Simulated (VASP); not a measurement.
Runs of VASP 6.6.1 on Ti. The structure is that of space group I4/mmm (No. 139), or close to it. The cells are those of the table. 

```tsv
cell	cutoff (eV)	gap on the mesh (eV)	pressure (GPa)
a = 3.033, b = 3.033, c = 2.791 Å, angles 62.6, 62.6, 54.8°, 1 atom	520	none	(b)
a = 2.880, b = 2.880, c = 3.093 Å, angles 57.5, 57.5, 65.0°, 1 atom	520	none	-11.5
a = 2.830, b = 2.830, c = 3.136 Å, angles 56.4, 56.4, 67.3°, 1 atom	520	none	-8.7
a = 2.996, b = 2.996, c = 2.757 Å, angles 62.6, 62.6, 54.8°, 1 atom	520	none	-8.6
a = 2.865, b = 2.865, c = 3.174 Å, angles 56.4, 56.4, 67.3°, 1 atom	520	none	(a)
a = 2.864, b = 2.864, c = 3.429 Å, angles 53.2, 53.2, 73.5°, 1 atom	520	none	-11.9
a = 2.830, b = 2.830, c = 3.136 Å, angles 56.4, 56.4, 67.3°, 1 atom	500	none	-8.7
a = 2.870, b = 2.870, c = 2.978 Å, angles 58.7, 58.7, 62.5°, 1 atom	520	none	-8.3
```

Alike in all rows: task single point; level LDA; potentials or basis VASP PAW LDA potentials, release 64 (Ti_sv); no spin polarisation; k mesh 22 × 22 × 22; smearing gaussian 0.15 eV.

Q: Estimate the missing entries.

A: (a) -11.7; (b) -11.6.

Caveats: the cell stands under tension.

A gap of «none» marks levels without a gap at the run's occupations.

Time and hardware: 8 timed runs behind this (LDA single point) took 66 s to 3 min of wall time each (median 2.3 min), on one MPI rank of Intel Xeon Platinum 8559C (Emerald Rapids). Launch command: `mpirun -np 1 vasp_std > vasp.out`. The hosts were shared, so the times are rough.
